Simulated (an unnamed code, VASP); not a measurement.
# One calculation of MoSeS, two programs

The input INCAR:

```
ALGO = Normal ; DIPOL = 0.5 0.5 0.373
EDIFF = 1E-6 ; ENCUT = 400
GGA = PS ; GGA_COMPAT = F
IDIPOL = 3 ; ISIF = 2
ISMEAR = 0 ; IVDW = 13
LASPH = T ; LCHARG = T
LDIPOL = T ; LELF = T
LREAL = F ; LVACPOTAV = T
LVHAR = T ; LWAVE = F
NBANDS = 64 ; NELM = 120
NELMDL = -8 ; PREC = Accurate
SIGMA = 0.04
```

Contents of KPOINTS:

```
k-points
0
Gamma
  6 6 1
```

POSCAR

```
MoSeS
1.0
    6.2892931785      0.0000000000      0.0000000000
   -3.1446465893      5.4466876644      0.0000000000
    0.0000000000      0.0000000000     24.2800000000
S Mo Se
4 4 4
Direct
    0.3333333333      0.1666666667      0.3073313998
    0.3347723519      0.6675234163      0.3073325186
    0.8338432791      0.1680871591      0.3073317056
    0.8339586876      0.6673960730      0.3073156268
    0.1673006618      0.3340835876      0.3708350078
    0.1671019863      0.8331269599      0.3708602432
    0.6665663288      0.3342854103      0.3708637305
    0.6682645384      0.8348309749      0.3708643584
    0.3325852309      0.1658844280      0.4414691962
    0.3355085878      0.6675626158      0.4414809702
    0.8338387451      0.1688030920      0.4414816252
    0.8339584393      0.6673970914      0.4417866849
```

Input for the unnamed code:

```yaml
crystal:
  lattice:
    - [6.2892908085, 0.0, 0.0]
    - [-3.1446454043, 5.4466856119, 0.0]
    - [0.0, 0.0, 24.28]
  atoms:
    - { symbol: S, position: [0.3333333333, 0.1666666667, 0.3073311918] }
    - { symbol: S, position: [0.3347722169, 0.667523386, 0.3073323077] }
    - { symbol: S, position: [0.8338431688, 0.1680869265, 0.307331496] }
    - { symbol: S, position: [0.8339586363, 0.6673960312, 0.3073154117] }
    - { symbol: Mo, position: [0.1673005856, 0.3340835266, 0.3708348096] }
    - { symbol: Mo, position: [0.1671019134, 0.8331269466, 0.3708600529] }
    - { symbol: Mo, position: [0.6665663388, 0.334285358, 0.3708635361] }
    - { symbol: Mo, position: [0.6682644097, 0.8348308186, 0.3708641715] }
    - { symbol: Se, position: [0.3325852113, 0.1658844223, 0.4414690178] }
    - { symbol: Se, position: [0.3355084715, 0.6675625263, 0.4414807957] }
    - { symbol: Se, position: [0.833838695, 0.1688029942, 0.4414814489] }
    - { symbol: Se, position: [0.8339583739, 0.6673970125, 0.4417865069] }
basis:
  ecutwfc: 420
kpoints:
  mp_grid: { grid: [6, 6, 1] }
hamiltonian:
  xc: pbesol
  dispersion: d4
  pseudopotentials: { kind: paw, paw: { folder: soft_1 } }
scf:
  occupations: { method: gaussian, width: 0.04 }
  n_extra_bands: 10
  max_iter: 160
output:
  forces: true
  eigenvalues: true
efield:
  axis: 3
  dipole_correction: true
```

Alike in both runs: task single point; functional PBEsol; dispersion D4; k mesh 6 × 6 × 1; occupations gaussian, width 0.04 eV; no spin polarisation.

|  | VASP | unnamed code |
| --- | --- | --- |
| version | VASP 6.6.1 | unnamed code |
| potentials or method | VASP PAW PBE potentials, release 64 (S, Mo_sv, Se), cutoff 400 eV | scalar-relativistic, plane waves, PAW |
| valence electrons in the cell | 104 | 144 |

```tsv
	VASP	unnamed code	unnamed code less VASP
gap on the k mesh at the Fermi level (eV)	1.66	1.66	-0.003
least direct gap on the mesh (eV)	1.66	1.66	-0.003
rms of the force components (eV/Å)	0.034	0.021	-0.0123
```

VASP's potentials were made for PBE, not for PBEsol, and the unnamed code warns of the same on its side. Atom by atom the forces differ by 0.023 eV/Å (rms over components). VASP's potentials hold 104 valence electrons a cell and the unnamed code's 144, so a difference there can come from the potentials and not from the codes.

Time and hardware:

|  | unnamed code | VASP |
| --- | --- | --- |
| wall time | 7 s | not given |
| run on | 2 threads | 1 core |
| processor | AMD EPYC 7R13 (Zen 3) | Intel Xeon 8259CL |
| GPUs | 1 NVIDIA H100 GPU | none |
| launch command | not recorded | `mpirun -np 1 vasp_std > vasp.out` |

Each time is that of a single run on a host shared with other jobs, which can slow it. A run may also have computed things that aren't shown. The unnamed code was a development build. These times show the scale of the cost.
